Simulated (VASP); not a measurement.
# WS2 in VASP: single point with PBEsol+D4

Aim: the single point of WS2 with PBEsol+D4.

Everything below comes from runs of VASP 6.6.1. Logs are shortened: lines on timing, memory, paths and dates and some standing lists are left out, and cuts for length are marked.

## (1) The cell of the first run

The cell holds a slab with vacuum, 3 atoms: a = 3.158 Å, b = 3.158 Å, c = 24.540 Å, α = 90.00°, β = 90.00°, γ = 120.00°.

## (2) Single point, PBEsol+D4

Input file INCAR:

```
SYSTEM = WS2
  PREC = Accurate
  ENCUT = 400
  EDIFF = 1E-6
  ISMEAR = 0
  SIGMA = 0.04
  LREAL = .FALSE.
  LASPH = .TRUE.
  NELM = 120
  ALGO = Normal
  ISIF = 2
  LWAVE = .FALSE.
  LCHARG = .FALSE.
  LDIPOL = .TRUE.
  IDIPOL = 3
  DIPOL = 0.5 0.5 0.376
  GGA = PS
  IVDW = 13
  NBANDS = 20
  GGA_COMPAT = .FALSE.
  NELMDL = -8
```

Input file KPOINTS:

```
regular mesh
0
G
  12 12 1
  0 0 0
```

Input file POSCAR:

```
WS2
1.0
    3.1580831218      0.0000000000      0.0000000000
   -1.5790415609      2.7349802107      0.0000000000
    0.0000000000      0.0000000000     24.5400000000
S W
2 1
Direct
    0.6666666667      0.3333333333      0.3128099653
    0.6666666667      0.3333333333      0.4398893715
    0.3333333333      0.6666666667      0.3764152466
```

Potentials or basis: VASP PAW PBE potentials, release 64 (S, W_sv).

Launch:

```
> cat potpaw_PBE.64/S/POTCAR potpaw_PBE.64/W_sv/POTCAR > POTCAR
> mpirun -np 1 vasp_std > vasp.out
```

OUTCAR:

```text
SYSTEM = WS2
   PREC = Accurate
   ENCUT = 400
   EDIFF = 1E-6
   ISMEAR = 0
   LREAL = .FALSE.
   LASPH = .TRUE.
   NELM = 120
   ISIF = 2
   GGA = PS
   IVDW = 13
   NELMDL = -8

 ion  position               nearest neighbor table
   1  0.667  0.333  0.313-   3 2.40   3 2.40   3 2.40
   2  0.667  0.333  0.440-   3 2.40   3 2.40   3 2.40
   3  0.333  0.667  0.376-   2 2.40   2 2.40   2 2.40   1 2.40   1 2.40   1 2.40

  LATTYP: Found a hexagonal cell.
 ALAT       =     3.1580831218
 C/A-ratio  =     7.7705364468

  Lattice vectors:

 A1 = (   3.1580831218,   0.0000000000,   0.0000000000)
 A2 = (  -1.5790415609,   2.7349802107,   0.0000000000)
 A3 = (   0.0000000000,   0.0000000000,  24.5400000000)

Analysis of symmetry for initial positions (statically):
=====================================================================
 Subroutine PRICEL returns:
 Original cell was already a primitive cell.

 Routine SETGRP: Setting up the symmetry group for a
 hexagonal supercell.

 Subroutine GETGRP returns: Found  6 space group operations
 (whereof  6 operations were pure point group operations)
 out of a pool of 24 trial point group operations.

The static configuration has the point symmetry C_3v.

Analysis of symmetry for dynamics (positions and initial velocities):
=====================================================================
 Subroutine PRICEL returns:
 Original cell was already a primitive cell.

 Routine SETGRP: Setting up the symmetry group for a
 hexagonal supercell.

 Subroutine GETGRP returns: Found  6 space group operations
 (whereof  6 operations were pure point group operations)
 out of a pool of 24 trial point group operations.

The dynamic configuration has the point symmetry C_3v.

 Subroutine INISYM returns: Found  6 space group operations
 (whereof  6 operations are pure point group operations),
 and found     1 'primitive' translations

----------------------------------------------------------------------------------------

                                     Primitive cell

  volume of cell :     211.9592

  direct lattice vectors                    reciprocal lattice vectors
     3.158083122  0.000000000  0.000000000     0.316647777  0.182816679  0.000000000
    -1.579041561  2.734980211  0.000000000     0.000000000  0.365633359  0.000000000
     0.000000000  0.000000000 24.540000000     0.000000000  0.000000000  0.040749796

  length of vectors
     3.158083122  3.158083122 24.540000000     0.365633359  0.365633359  0.040749796

  position of ions in fractional coordinates (direct lattice)
     0.666666667  0.333333333  0.312809965
     0.666666667  0.333333333  0.439889372
     0.333333333  0.666666667  0.376415247

  ion indices of the primitive-cell ions
   primitive index   ion index
                 1           1
                 2           2
                 3           3

----------------------------------------------------------------------------------------

 KPOINTS: regular mesh

Automatic generation of k-mesh.
 Grid dimensions read from file:
 generate k-points for:   12   12    1

 Generating k-lattice:

  Cartesian coordinates                     Fractional coordinates (reciprocal lattice)
     0.026387315  0.015234723  0.000000000     0.083333333 -0.000000000  0.000000000
     0.000000000  0.030469447  0.000000000     0.000000000  0.083333333  0.000000000
     0.000000000  0.000000000  0.040749796     0.000000000  0.000000000  1.000000000

  Length of vectors
     0.030469447  0.030469447  0.040749796

  Shift w.r.t. Gamma in fractional coordinates (k-lattice)
     0.000000000  0.000000000  0.000000000

 Subroutine IBZKPT returns following result:
 ===========================================

 Found     19 irreducible k-points:

 Following reciprocal coordinates:
            Coordinates               Weight
  0.000000  0.000000  0.000000      1.000000
  0.083333  0.000000  0.000000      6.000000
  0.166667  0.000000  0.000000      6.000000
  0.250000  0.000000  0.000000      6.000000
  0.333333  0.000000  0.000000      6.000000
  0.416667  0.000000  0.000000      6.000000
[... 11 lines left out ...]
  0.333333  0.250000  0.000000     12.000000
  0.333333  0.333333  0.000000      2.000000
   k-points           NKPTS =     19   k-points in BZ     NKDIM =     19   number of bands    NBANDS=     20
   number of dos      NEDOS =    301   number of ions     NIONS =      3
   total plane-waves  NPLWV =  92160
   dimension x,y,z NGX =    24 NGY =   24 NGZ =  160
   dimension x,y,z NGXF=    48 NGYF=   48 NGZF=  320
   ions per type =               2   1
   NGX,Y,Z   is equivalent  to a cutoff of  12.63, 12.63, 10.84 a.u.
   NGXF,Y,Z  is equivalent  to a cutoff of  25.27, 25.27, 21.68 a.u.
 SYSTEM =  WS2
   PREC   = accura    normal or accurate (medium, high low for compatibility)
   ISTART =      0    job   : 0-new  1-cont  2-samecut
   ICHARG =      2    charge: 1-file 2-atom 10-const
   ISPIN  =      1    spin polarized calculation?
   LNONCOLLINEAR =      F non collinear calculations
   LSORBIT =      F    spin-orbit coupling
   LASPH  =      T    aspherical Exc in radial PAW
   ENCUT  =  400.0 eV  29.40 Ry    5.42 a.u.   5.15  5.15 40.02*2*pi/ulx,y,z
   NELM   =    120;   NELMIN=  2; NELMDL= -8     # of ELM steps
   EDIFF  = 0.1E-05   stopping-criterion for ELM
   LREAL  =      F    real-space projection
   EDIFFG = 0.1E-04   stopping-criterion for IOM
   NSW    =      0    number of steps for IOM
   IBRION =     -1    ionic relax: 0-MD 1-quasi-New 2-CG
   NFREE  =      0    steps in history (QN), initial steepest desc. (CG)
   ISIF   =      2    stress and relaxation
   ISYM   =      2    0-nonsym 1-usesym 2-fastsym
   POTIM  = 0.5000    time-step for ionic-motion
   TEBEG  =    0.0;   TEEND  =   0.0 temperature during run
   PSTRESS=    0.0 pullay stress
   NELECT =      26.0000    total number of electrons
   NUPDOWN=      -1.0000    fix difference up-down
   EMIN   =  10.00;   EMAX   =-10.00  energy-range for DOS
   EFERMI =   0.00;   METHOD = LEGACY
   ISMEAR =     0;   SIGMA  =   0.04  broadening in eV -4-tet -1-fermi 0-gaus
   EFERMI_NEDOS =   21; number of points for ismear=-14 and -15
   IALGO  =     38    algorithm
   IMIX   =      4    mixing-type and parameters
     AMIX     =   0.40;   BMIX     =  1.00
     AMIX_MAG =   1.60;   BMIX_MAG =  1.00
  volume/ion in A,a.u.               =      70.65       476.79
  Fermi-wavevector in a.u.,A,eV,Ry     =   0.813421  1.537142  9.002337  0.661653
  Thomas-Fermi vector in A             =   1.923143
   LORBIT       =      0    0 simple, 1 ext, 2 COOP (PROOUT), +10 PAW based schemes
   GGA     = PS    functional components
   LHFCALC =     F    Hartree Fock is set to
   AEXX    =    0.0000 exact exchange contribution
   IVDW    =    13    specifies the selected vdW correction
   LEPSILON=     F    determine dielectric tensor
   LRPA    =     F    only Hartree local field effects (RPA)
 non-spin polarized calculation
 Gauss-broadening in eV      SIGMA  =   0.04
  energy-cutoff  :      400.00
  volume of cell :      211.96
 maximum number of plane-waves:      3871
 NGX is ok and might be reduce to    24
   NGX = 11   NGY = 11   NGZ = 81

 dipolmoment           0.000000      0.000000     -0.000040 electrons x Angstroem

 number of electron      25.9999997 magnetization

 dipolmoment           0.000000      0.000000      0.000096 electrons x Angstroem

 Free energy of the ion-electron system (eV)
  ---------------------------------------------------
  ext. energy  EPLUGINS =         0.00000000
  ---------------------------------------------------
  free energy    TOTEN  =       -25.24605802 eV

  energy without entropy =      -25.24605802  energy(sigma->0) =      -25.24605802

 E-fermi :  -2.4179     XC(G=0):  -3.1869

 val. band max:       -2.5993165655   @ k =   0.3333   0.3333   0.0000
 cond. band min:      -0.7236282878   @ k =   0.3333   0.3333   0.0000
 fundamental gap:      1.8756882777
 Fermi energy:        -2.4179236377

 k-point     1 :       0.0000    0.0000    0.0000
  band No.  band energies     occupation
      1     -76.5104      2.00000
      2     -40.7796      2.00000
      3     -40.6005      2.00000
      4     -40.6005      2.00000
      5     -17.4608      2.00000
      6     -15.7490      2.00000
[... 12 lines left out ...]
     19       2.8506      0.00000
     20       3.0354      0.00000

 k-point     2 :       0.0833    0.0000    0.0000
  band No.  band energies     occupation
      1     -76.5091      2.00000
      2     -40.7751      2.00000
      3     -40.6256      2.00000
      4     -40.6063      2.00000
      5     -17.3412      2.00000
      6     -15.7060      2.00000
[... 12 lines left out ...]
     19       2.9904      0.00000
     20       3.3326      0.00000

 k-point     3 :       0.1667    0.0000    0.0000
  band No.  band energies     occupation
      1     -76.5056      2.00000
      2     -40.7626      2.00000
      3     -40.6939      2.00000
      4     -40.6222      2.00000
      5     -17.0005      2.00000
      6     -15.5837      2.00000
[... 12 lines left out ...]
     19       3.3968      0.00000
     20       3.8500      0.00000

 k-point     4 :       0.2500    0.0000    0.0000
  band No.  band energies     occupation
      1     -76.5009      2.00000
      2     -40.7858      2.00000
      3     -40.7456      2.00000
      4     -40.6438      2.00000
      5     -16.4935      2.00000
      6     -15.4037      2.00000
[... 12 lines left out ...]
     19       4.0256      0.00000
     20       4.4991      0.00000

 k-point     5 :       0.3333    0.0000    0.0000
  band No.  band energies     occupation
      1     -76.4962      2.00000
      2     -40.8764      2.00000
      3     -40.7284      2.00000
      4     -40.6653      2.00000
      5     -15.9180      2.00000
      6     -15.2055      2.00000
[... 12 lines left out ...]
     19       4.6848      0.00000
     20       4.8307      0.00000

 k-point     6 :       0.4167    0.0000    0.0000
  band No.  band energies     occupation
      1     -76.4927      2.00000
      2     -40.9418      2.00000
      3     -40.7159      2.00000
      4     -40.6809      2.00000
      5     -15.4297      2.00000
      6     -15.0456      2.00000
[... 12 lines left out ...]
     19       4.9509      0.00000
     20       5.1364      0.00000

 k-point     7 :       0.5000    0.0000    0.0000
  band No.  band energies     occupation
      1     -76.4914      2.00000
      2     -40.9655      2.00000
      3     -40.7113      2.00000
      4     -40.6867      2.00000
      5     -15.2302      2.00000
      6     -14.9833      2.00000
[... 12 lines left out ...]
     19       5.0588      0.00000
     20       5.3821      0.00000
[... 162 lines left out ...]
 k-point    15 :       0.3333    0.1667    0.0000
  band No.  band energies     occupation
      1     -76.4914      2.00000
      2     -40.9201      2.00000
      3     -40.7340      2.00000
      4     -40.7113      2.00000
      5     -15.2549      2.00000
      6     -14.9619      2.00000
[... 12 lines left out ...]
     19       5.7283      0.00000
     20       5.9354      0.00000

 k-point    16 :       0.4167    0.1667    0.0000
  band No.  band energies     occupation
      1     -76.4903      2.00000
      2     -40.9358      2.00000
      3     -40.7440      2.00000
      4     -40.7073      2.00000
      5     -15.0791      2.00000
      6     -14.9013      2.00000
[... 12 lines left out ...]
     19       6.1129      0.00000
     20       6.6985      0.00000

 k-point    17 :       0.2500    0.2500    0.0000
  band No.  band energies     occupation
      1     -76.4914      2.00000
      2     -40.8985      2.00000
      3     -40.7562      2.00000
      4     -40.7113      2.00000
      5     -15.2629      2.00000
      6     -14.9547      2.00000
[... 12 lines left out ...]
     19       5.5102      0.00000
     20       5.9571      0.00000

 k-point    18 :       0.3333    0.2500    0.0000
  band No.  band energies     occupation
      1     -76.4897      2.00000
      2     -40.9028      2.00000
      3     -40.7929      2.00000
      4     -40.7050      2.00000
      5     -14.9917      2.00000
      6     -14.8508      2.00000
[... 12 lines left out ...]
     19       5.2224      0.00000
     20       6.5877      0.00000

 k-point    19 :       0.3333    0.3333    0.0000
  band No.  band energies     occupation
      1     -76.4891      2.00000
      2     -40.8740      2.00000
      3     -40.8370      2.00000
      4     -40.7028      2.00000
      5     -14.8930      2.00000
      6     -14.8063      2.00000
[... 12 lines left out ...]
     19       4.5607      0.00000
     20       6.7786      0.00000

------------------------ aborting loop because EDIFF is reached ----------------------------------------

 vacuum level on the upper side and lower side of the slab       (xc-potential included)        -0.007        -0.009

  DFT-D4 for vdW energy calculation

  Edisp (eV):   -0.51697

  FORCE on cell =-STRESS in cart. coord.  units (eV):
  Direction    XX          YY          ZZ          XY          YZ          ZX
  --------------------------------------------------------------------------------------
  -------------------------------------------------------------------------------------
  Total      -0.79979    -0.79979     0.10774    -0.00000     0.00000     0.00000
  in kB      -6.04554    -6.04554     0.81440    -0.00000     0.00000     0.00000
  external pressure =       -3.76 kB  Pullay stress =        0.00 kB

 VOLUME and BASIS-vectors are now :
 -----------------------------------------------------------------------------
  energy-cutoff  :      400.00
  volume of cell :      211.96
      direct lattice vectors                 reciprocal lattice vectors
     3.158083122  0.000000000  0.000000000     0.316647777  0.182816679  0.000000000
    -1.579041561  2.734980211  0.000000000     0.000000000  0.365633359  0.000000000
     0.000000000  0.000000000 24.540000000     0.000000000  0.000000000  0.040749796

 POSITION                                       TOTAL-FORCE (eV/Angst)
 -----------------------------------------------------------------------------------
      1.57904      0.91166      7.67636         0.000000     -0.000000     -0.013836
      1.57904      0.91166     10.79489         0.000000      0.000000      0.067785
     -0.00000      1.82332      9.23723        -0.000000      0.000000     -0.053949
 -----------------------------------------------------------------------------------
    total drift:                                0.000000     -0.000000      0.000014

  FREE ENERGIE OF THE ION-ELECTRON SYSTEM (eV)
  ---------------------------------------------------
  free  energy   TOTEN  =       -25.7630292990 eV

  energy  without entropy=      -25.7630292990  energy(sigma->0) =      -25.76302930

 vacuum level on the upper side and lower side of the slab         3.124         3.122
```

It took 1.8 min on 1 thread of Intel Xeon Platinum 8259CL at 2.50GHz (Skylake/Cascade Lake), shared host; peak memory 0.3 GiB.

What came out:

- Free energy: -25.7630 eV
- Largest force: 0.068 eV/Å
- Band gap on the k mesh: 1.88 eV
- Dispersion energy per atom: -0.172 eV

Forces in eV/Å, atoms in the order of the input:
```
S    0.000  0.000 -0.014
S    0.000  0.000  0.068
W    0.000  0.000 -0.054
```

Caveat: the PAW data sets were made with another functional, which shifts forces and pressure a little; spin-orbit coupling is left out, which moves the levels of the heavy elements.
